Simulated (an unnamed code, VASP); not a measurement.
## Two plane-wave programs on Lu

```
Lu
1.0
     3.44345    0.00000    0.00000
    -1.72172    2.98211    0.00000
     0.00000    0.00000    5.36786
Lu
2
Direct
  0.33333 0.66667 0.25000
  0.66667 0.33333 0.75000
```

Alike in both runs: functional PBEsol; k mesh 16 × 16 × 10; occupations fermi-dirac, width 0.1 eV; no spin polarisation.

The unnamed code relaxed the structure, and its values are those at the end. VASP's run is a single point on that final structure, the one shown.

|  | VASP | unnamed code |
| --- | --- | --- |
| version | VASP 6.6.1 | unnamed code |
| potentials or method | VASP PAW PBE potentials, release 64 (Lu) | PAW with the unnamed code's default frozen-core files, scalar-relativistic |
| plane-wave cutoff (eV) | 520 | 420 |
| valence electrons in the cell | 50 | 50 |

```tsv
	VASP	unnamed code	unnamed code less VASP
pressure (GPa)	0.1	0.0	-0.14
```

VASP's potentials were made for PBE, not for PBEsol. With one functional, cell and mesh, what is left measures potentials, basis and numerics.

Neither program's run includes spin-orbit coupling.

How long it took:

- unnamed code: 98 s of wall time on 1 thread of an Arm Neoverse V2, started by `dft run input.yaml --threads 1 --pin off --max-ram 3072MiB --backend cpu --events-out ev --progress --plain --runs-dir out`.

Each run was timed once on a host shared with other jobs, which can slow it. The unnamed code's time covers its whole relaxation, of 5 steps. The unnamed code was a development build.
